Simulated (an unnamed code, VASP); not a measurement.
**Two plane-wave programs on Ta**

Contents of INCAR:

```
SYSTEM = Ta
  PREC = Accurate
  ENCUT = 520
  EDIFF = 1E-6
  ISMEAR = 0
  SIGMA = 0.1
  LREAL = .FALSE.
  LASPH = .TRUE.
  NELM = 60
  ALGO = Fast
  ISIF = 2
  LWAVE = .FALSE.
  LCHARG = .FALSE.
  GGA = PE
  NBANDS = 18
```

KPOINTS

```
Automatic mesh
0
G
  14 14 8
  0 0 0
```

Contents of POSCAR:

```
Ta
1.0
    2.9264174138     -0.0176922696      0.0247981812
   -1.4785306619      2.5785640435     -0.0094854074
    0.0441716427      0.0059928778      5.2031611964
Ta
2
Direct
    0.6118843692      0.2894085827      0.7568850394
    0.3881156308      0.7105914173      0.2431149606
```

Input for the unnamed code:

```yaml
crystal:
  lattice:
    - [2.9264174138, -0.0176922696, 0.0247981812]
    - [-1.4785306619, 2.5785640435, -0.0094854074]
    - [0.0441716427, 0.0059928778, 5.2031611964]
  atoms:
    - { symbol: Ta, position: [0.6118843692, 0.2894085827, 0.7568850394] }
    - { symbol: Ta, position: [0.3881156308, 0.7105914173, 0.2431149606] }
basis:
  ecutwfc: 420
kpoints:
  mp_grid: { grid: [14, 14, 8] }
hamiltonian:
  xc: pbe
scf:
  occupations: { method: gaussian, width: 0.1 }
output:
  forces: true
  stress: true
  eigenvalues: true
```

Change from the starting cell: all atoms moved at random, cell strained at random.

Alike in both runs: task single point; functional PBE; k mesh 14 × 14 × 8; occupations gaussian, width 0.1 eV; no spin polarisation.

```csv
,VASP,unnamed code
version,VASP 6.6.1,unnamed code
potentials or method,"VASP PAW PBE potentials, release 64 (Ta_pv)","scalar-relativistic, plane waves, PAW"
plane-wave cutoff (eV),520,420
valence electrons in the cell,22,26
```

VASP gave:

* gap on the k mesh at the Fermi level (eV): none
* pressure (GPa): -7.3
* traceless stress, the component that is largest in VASP (GPa): 3.61
* rms of the force components (eV/Å): 0.440

Task: Which values does the unnamed code return?

Result: gap on the k mesh at the Fermi level (eV): none; pressure (GPa): -7.4; traceless stress, the component that is largest in VASP (GPa): 3.65; rms of the force components (eV/Å): 0.441.

Atom by atom the forces differ by 0.001 eV/Å (rms over components). A gap of «none» marks a metal or a gap that the smearing closes. VASP's potentials hold 22 valence electrons a cell and the unnamed code's 26, so a difference there can come from the potentials and not from the codes.

Neither program's run includes spin-orbit coupling.
